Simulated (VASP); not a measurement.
# TaC (Fm-3m) in VASP: elastic constants with LDA

Aim: the elastic constants of TaC with LDA.

Everything below comes from runs of VASP 6.6.1. Logs are shortened: lines on timing, memory, paths and dates and some standing lists are left out, and cuts for length are marked.

## Step 1: The cell of the first run

It takes space group Fm-3m (No. 225, cubic). The conventional cell has a = 4.446 Å, b = 4.446 Å, c = 4.446 Å, α = 90.00°, β = 90.00°, γ = 90.00°. Ta (site symmetry m-3m) has 6 C at 2.22 Å within 2.9 Å. C (site symmetry m-3m) has 6 Ta at 2.22 Å within 2.9 Å.

## Step 2: Elastic constants, LDA

Contents of INCAR:

```
PREC     = Accurate       # precision mode
ENCUT    = 600            # plane-wave cutoff, eV
EDIFF    = 1E-8           # SCF threshold, eV
ISMEAR   = -1             # smearing method
SIGMA    = 0.05           # smearing width, eV
LREAL    = F              # projectors in reciprocal space
LASPH    = T              # aspherical terms in the spheres
NELM     = 120            # most SCF steps
ALGO     = Normal         # electronic algorithm
ISIF     = 3              # what is computed and relaxed
LWAVE    = F              # write WAVECAR
LCHARG   = F              # write CHGCAR
GGA      = CA             # functional
NBANDS   = 14             # bands
IBRION   = 6              # ionic algorithm
NFREE    = 2            
POTIM    = 0.015          # step
NSW      = 1              # ionic steps
GGA_COMPAT= F
```

Contents of KPOINTS:

```
Automatic mesh
0
Gamma
  7 7 7
```

Contents of POSCAR:

```
TaC
1.0
    0.0000000000      2.2230000000      2.2230000000
    2.2230000000      0.0000000000      2.2230000000
    2.2230000000      2.2230000000      0.0000000000
Ta C
1 1
Direct
    0.0000000000      0.0000000000      0.0000000000
    0.5000000000      0.5000000000      0.5000000000
```

Potentials or basis: VASP PAW LDA potentials, release 64 (Ta_pv, C).

The run is started by

```sh
$ cat potpaw_LDA.64/Ta_pv/POTCAR potpaw_LDA.64/C/POTCAR > POTCAR
$ mpirun -np 1 vasp_std > vasp.out
```

OUTCAR:

```text
PREC = Accurate
   ENCUT = 600
   EDIFF = 1E-8
   ISMEAR = -1
   LREAL = F
   LASPH = T
   NELM = 120
   ISIF = 3
   GGA = CA
   IBRION = 6
   NFREE = 2
   POTIM = 0.015
   NSW = 1

 ion  position               nearest neighbor table
   1  0.000  0.000  0.000-   2 2.22   2 2.22   2 2.22   2 2.22   2 2.22   2 2.22
   2  0.500  0.500  0.500-   1 2.22   1 2.22   1 2.22   1 2.22   1 2.22   1 2.22

  LATTYP: Found a face centered cubic cell.
 ALAT       =     4.4460000000

  Lattice vectors:

 A1 = (   0.0000000000,   2.2230000000,   2.2230000000)
 A2 = (   2.2230000000,   0.0000000000,   2.2230000000)
 A3 = (   2.2230000000,   2.2230000000,   0.0000000000)

Analysis of symmetry for initial positions (statically):
=====================================================================
 Subroutine PRICEL returns:
 Original cell was already a primitive cell.

 Routine SETGRP: Setting up the symmetry group for a
 face centered cubic supercell.

 Subroutine GETGRP returns: Found 48 space group operations
 (whereof 48 operations were pure point group operations)
 out of a pool of 48 trial point group operations.

The static configuration has the point symmetry O_h .

Analysis of symmetry for dynamics (positions and initial velocities):
=====================================================================
 Subroutine PRICEL returns:
 Original cell was already a primitive cell.

 Routine SETGRP: Setting up the symmetry group for a
 face centered cubic supercell.

 Subroutine GETGRP returns: Found 48 space group operations
 (whereof 48 operations were pure point group operations)
 out of a pool of 48 trial point group operations.

The dynamic configuration has the point symmetry O_h .

 Subroutine INISYM returns: Found 48 space group operations
 (whereof 48 operations are pure point group operations),
 and found     1 'primitive' translations

[... 350 lines left out ...]
     12       9.0150      0.00000
     13      15.1939      0.00000
     14      18.4925      0.00000
[... 377 lines left out ...]
      1     -27.1694      2.00000
      2     -26.6614      2.00000
      3     -26.5785      2.00000
      4      -2.1871      2.00000
      5       0.2496      2.00000
      6       3.1467      2.00000
      7       3.1783      2.00000
      8      10.4168      0.00000
      9      10.8116      0.00000
     10      11.6004      0.00000
     11      15.5136      0.00000
     12      17.1067      0.00000
     13      17.8651      0.00000
     14      20.3976      0.00000

 [... further k-points ...]
[... 5 lines left out ...]
  --------------------------------------------------------------------------------------
  -------------------------------------------------------------------------------------
  Total       -0.7965298     -0.8135329     -0.8135329      0.0000000      0.0000000      0.0000000
  in kB      -58.0850276    -59.3249393    -59.3249393      0.0000000      0.0000000      0.0000000
  external PRESSURE =     -58.9116354 kB  Pullay stress =       0.0000000 kB
[... 17 lines left out ...]
  FREE ENERGIE OF THE ION-ELECTRON SYSTEM (eV)
  ---------------------------------------------------
  free  energy   TOTEN  =       -24.2894363781 eV

  energy  without entropy=      -24.2844516651  energy(sigma->0) =      -24.28694402

 INTERNAL STRAIN TENSORS FROM STRAINED CELLS
 ============================================

 INTERNAL STRAIN TENSOR FOR ION    1 for displacements in x,y,z  (eV/Angst):
          X           Y           Z          XY          YZ          ZX
  --------------------------------------------------------------------------------
  x     0.00000    -0.00000    -0.00000     0.00000     0.00000     0.00000
  y     0.00000    -0.00000     0.00000     0.00000     0.00000    -0.00000
  z    -0.00000     0.00000    -0.00000     0.00000     0.00000     0.00000

 INTERNAL STRAIN TENSORS FROM DISPLACED ATOMS
 ============================================

 INTERNAL STRAIN TENSOR FOR ION    1 for displacements in x,y,z  (eV/Angst):
          X           Y           Z          XY          YZ          ZX
  --------------------------------------------------------------------------------
  x     0.00000     0.00000     0.00000     0.00000     0.00000     0.00000
  y     0.00000     0.00000     0.00000     0.00000     0.00000     0.00000
  z     0.00000     0.00000     0.00000     0.00000     0.00000     0.00000

 INTERNAL STRAIN TENSOR FOR ION    2 for displacements in x,y,z  (eV/Angst):
          X           Y           Z          XY          YZ          ZX
  --------------------------------------------------------------------------------
  x     0.00000     0.00000     0.00000     0.00000     0.00000     0.00000
  y     0.00000     0.00000     0.00000     0.00000     0.00000     0.00000
  z     0.00000     0.00000     0.00000     0.00000     0.00000     0.00000

 Eigenvectors and eigenvalues of the dynamical matrix
 ----------------------------------------------------

   1 f  =   16.548080 THz   103.974650 2PiTHz  551.984519 cm-1    68.437327 meV
             X         Y         Z           dx          dy          dz
      0.000000  0.000000  0.000000     0.249484   -0.000000   -0.000000
      2.223000  2.223000  2.223000    -0.968379   -0.000000   -0.000000
[... 21 lines left out ...]
   6 f/i=    0.000135 THz     0.000849 2PiTHz    0.004508 cm-1     0.000559 meV
             X         Y         Z           dx          dy          dz
      0.000000  0.000000  0.000000    -0.059568    0.050608    0.965219
      2.223000  2.223000  2.223000    -0.015346    0.013038    0.248670

--------------------------------------------------------------------------------------------------------

 ELASTIC MODULI CONTR FROM IONIC RELAXATION (kBar)
 Direction    XX          YY          ZZ          XY          YZ          ZX
 --------------------------------------------------------------------------------
 XX           0.0000      0.0000      0.0000      0.0000      0.0000      0.0000
 YY           0.0000      0.0000      0.0000      0.0000      0.0000      0.0000
 ZZ           0.0000      0.0000      0.0000      0.0000      0.0000      0.0000
 XY           0.0000      0.0000      0.0000      0.0000      0.0000      0.0000
 YZ           0.0000      0.0000      0.0000      0.0000      0.0000      0.0000
 ZX           0.0000      0.0000      0.0000      0.0000      0.0000      0.0000
 --------------------------------------------------------------------------------

 TOTAL ELASTIC MODULI (kBar)
 Direction    XX          YY          ZZ          XY          YZ          ZX
 --------------------------------------------------------------------------------
 XX        7847.9549   1177.2983   1177.2983     -0.0000     -0.0000     -0.0000
 YY        1177.2983   7847.9549   1177.2983     -0.0000      0.0000      0.0000
 ZZ        1177.2983   1177.2983   7847.9549     -0.0000      0.0000     -0.0000
 XY          -0.0000     -0.0000     -0.0000   1689.5617     -0.0000      0.0000
 YZ          -0.0000      0.0000      0.0000     -0.0000   1689.5617      0.0000
 ZX          -0.0000      0.0000     -0.0000      0.0000      0.0000   1689.5617
 --------------------------------------------------------------------------------
```

OSZICAR:

```text
N       E                     dE             d eps       ncg     rms          rms(c)
DAV:   1     0.886504994601E+02    0.88650E+02   -0.83770E+03   560   0.118E+03
DAV:   2    -0.248336144960E+02   -0.11348E+03   -0.10809E+03   668   0.308E+02
DAV:   3    -0.277498251985E+02   -0.29162E+01   -0.28834E+01   686   0.439E+01
DAV:   4    -0.277678244491E+02   -0.17999E-01   -0.17997E-01   614   0.380E+00
[... 183 lines left out ...]
DAV:   3    -0.242894236108E+02    0.55455E-03   -0.13646E-03  1224   0.286E-01    0.221E-02
DAV:   4    -0.242894379434E+02   -0.14333E-04   -0.19236E-04  1276   0.971E-02    0.159E-02
DAV:   5    -0.242894364764E+02    0.14670E-05   -0.24670E-06  1360   0.163E-02    0.385E-03
DAV:   6    -0.242894363785E+02    0.97878E-07   -0.21332E-07  1386   0.463E-03    0.115E-03
DAV:   7    -0.242894363781E+02    0.46157E-09   -0.38754E-08  1246   0.148E-03
  17 F= -.24289436E+02 E0= -.24286944E+02  d E =-.498471E-02
```

stdout:

```text
POSCAR found type information on POSCAR TaC
 POSCAR found :  2 types and       2 ions
 scaLAPACK will be used
 LDA part: xc-table for (Slater(with rela. corr.)+CA(PZ))
 , standard interpolation
 POSCAR, INCAR and KPOINTS ok, starting setup
 FFT: planning ... GRIDC
 FFT: planning ... GRID_SOFT
 FFT: planning ... GRID
 WAVECAR not read
 entering main loop
 Found     2 degrees of freedom:
 Adding 6 more for cell shape distortion
 Finite differences POTIM= 0.01500 DOF=   8
 bond charge predicted
 Finite differences progress:
 bond charge predicted
 Finite differences progress:
 bond charge predicted
 Finite differences progress:
 bond charge predicted
 Finite differences progress:
 bond charge predicted
 Finite differences progress:
 bond charge predicted
 Finite differences progress:
 bond charge predicted
 Finite differences progress:
 bond charge predicted
 Finite differences progress:
 bond charge predicted
 Finite differences progress:
 bond charge predicted
 Finite differences progress:
 bond charge predicted
 Finite differences progress:
 bond charge predicted
 Finite differences progress:
 bond charge predicted
 Finite differences progress:
 bond charge predicted
 Finite differences progress:
 bond charge predicted
 Finite differences progress:
 bond charge predicted
 Finite differences progress:
```

Wall time 4.6 min (1 thread of Intel Xeon Platinum 8259CL at 2.50GHz (Skylake/Cascade Lake), shared host); peak memory 0.2 GiB.

Results:

```
Elastic constants C11, C12, C44                         : 779, 112, 169 GPa
Voigt bulk modulus                                      : 334 GPa
Highest phonon frequency at Γ, LO-TO splitting left out : 552 cm⁻¹
```

Phonon frequencies in cm⁻¹ (negative: imaginary):
```
              q point        frequencies
(0.000, 0.000, 0.000)  0 0 0 552 552 552
```

Elastic tensor in Voigt notation (GPa, in the Cartesian axes of the cell as first typed):
```
779 112 112   0   0   0
112 779 112   0   0   0
112 112 779   0   0   0
  0   0   0 169   0   0
  0   0   0   0 169   0
  0   0   0   0   0 169
```

Clamped-ion elastic tensor (GPa):
```
779 112 112   0   0   0
112 779 112   0   0   0
112 112 779   0   0   0
  0   0   0 169   0   0
  0   0   0   0 169   0
  0   0   0   0   0 169
```

Note on the elastic constants: the cell is under a tension of 5.9 GPa (a pressure of −5.9 GPa), the mean of the first three numbers on the first "in kB" line of OUTCAR. That line isn't among those quoted here. VASP's IBRION = 6 tables leave the pressure out of the nine constants of the upper-left block (C11, C12, …, C33). This is a convention, and it matters only for a stressed cell: the moduli and the test of stability need the slopes of stress against strain, which include it. So 5.9 GPa was taken from those nine, and the others, such as C44, are unchanged. That makes C11 779 GPa in place of 785, and the Voigt bulk modulus 334 GPa in place of 340. The table in the OUTCAR excerpt is as VASP printed it.

Caveat: the cell is under stress, which shifts elastic constants; spin-orbit coupling is left out, which moves the levels of the heavy elements.
